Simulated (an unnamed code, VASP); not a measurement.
**Two plane-wave programs on TaN**

```
Ta N
1.0
     5.19600    0.00000    0.00000
    -2.59800    4.49987    0.00000
     0.00000    0.00000    2.91100
Ta N
3 3
Direct
  0.33333 0.66667 0.50000
  0.66667 0.33333 0.50000
  0.00000 0.00000 0.00000
  0.39285 0.00000 0.00000
  0.60715 0.60715 0.00000
  0.00000 0.39285 0.00000
```

Alike in both runs: task single point; functional PBE; k mesh 4 × 4 × 6; occupations gaussian, width 0.05 eV; collinear spin; Hubbard terms Ta d U = 6.0 eV.

|  | VASP | unnamed code |
| --- | --- | --- |
| version | VASP 6.6.1 | unnamed code |
| potentials or method | VASP PAW PBE potentials, release 64 (Ta_sv_GW, N) | scalar-relativistic, plane waves, PAW |
| plane-wave cutoff (eV) | 700 | 420 |
| valence electrons in the cell | 54 | 54 |

```tsv
	VASP	unnamed code	unnamed code less VASP
gap on the k mesh at the Fermi level (eV)	none	none	-
pressure (GPa)	24.4	11.1	-13.32
traceless stress, the component that is largest in VASP (GPa)	2.50	0.65	-1.845
rms of the force components (eV/Å)	0.184	0.012	-0.1728
net moment per atom (μB)	0.00	0.01	+0.011
```

The programs project onto different local orbitals, so the same U acts differently, and such runs can settle in different states. Atom by atom the forces differ by 0.196 eV/Å (rms over components). A gap of «none» marks a metal or a gap that the smearing closes. The unnamed code's warnings: filled band counts differ across k points, seeded moment not kept, specified occupation not kept, symmetry narrowed by occupation matrices.

Neither program's run includes spin-orbit coupling.

Cost of the runs:

- unnamed code: 17 s of wall time on 4 threads of an Arm Neoverse V2, started by `dft run input.yaml --threads 4 --pin off --max-ram 6144MiB --backend cpu --events-out ev --progress --plain --runs-dir out`.

Each run was timed once on a shared host, so it is rough. A time includes anything else that the run computed. The unnamed code was a development build.
